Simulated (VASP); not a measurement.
Wanted: the native input for a VASP 6.6.1 run.

```yaml
Task: single point
Functional: PBE
Potentials_or_basis: VASP PAW PBE potentials, release 64 (Mg, Se)
Cutoff: 600 eV
k_mesh: 8 × 8 × 8
Occupations: fermi-dirac, width 0.02 eV
Spin: no spin polarisation
Dipole_correction: no
Further_INCAR_settings: ALGO = Normal; EDIFF = 1e-06; NBANDS = 11
```

The structure of MgSe lies in POSCAR:

```
MgSe
1.0
    0.0000000000      2.9735414862      3.0924831457
    2.9735414862      0.0000000000      3.0924831457
    2.9735414862      2.9735414862      0.0000000000
Mg Se
1 1
Direct
    0.0000000000      0.0000000000      0.0000000000
    0.2500000000      0.2500000000      0.2500000000
```

This cell differs from its parent crystal: uniaxial z strain +4.0%.

The input as run:

INCAR

```
SYSTEM = MgSe
  PREC = Accurate
  ENCUT = 600
  EDIFF = 1E-6
  ISMEAR = -1
  SIGMA = 0.02
  LREAL = .False.
  LASPH = .True.
  NELM = 120
  ALGO = Normal
  ISIF = 2
  LWAVE = .False.
  LCHARG = .False.
  GGA = PE
  NBANDS = 11
  GGA_COMPAT = .False.
```

KPOINTS

```
regular mesh
0
Gamma
  8 8 8
  0 0 0
```

Potentials or basis: VASP PAW PBE potentials, release 64 (Mg, Se).

The run is started by

```bash
$ cat potpaw_PBE.64/Mg/POTCAR potpaw_PBE.64/Se/POTCAR > POTCAR
$ mpirun -np 1 vasp_std > vasp.out
```

Results of the run:

The pressure is -0.7 GPa and the band gap on the k mesh is 2.43 eV.

Caveat: the cell differs from its parent crystal (uniaxial z strain +4.0%).

It took 18 s on 1 thread of Intel(R) Xeon(R) 6975P-C (Granite Rapids), on a shared host, peak memory 0.23 GiB.
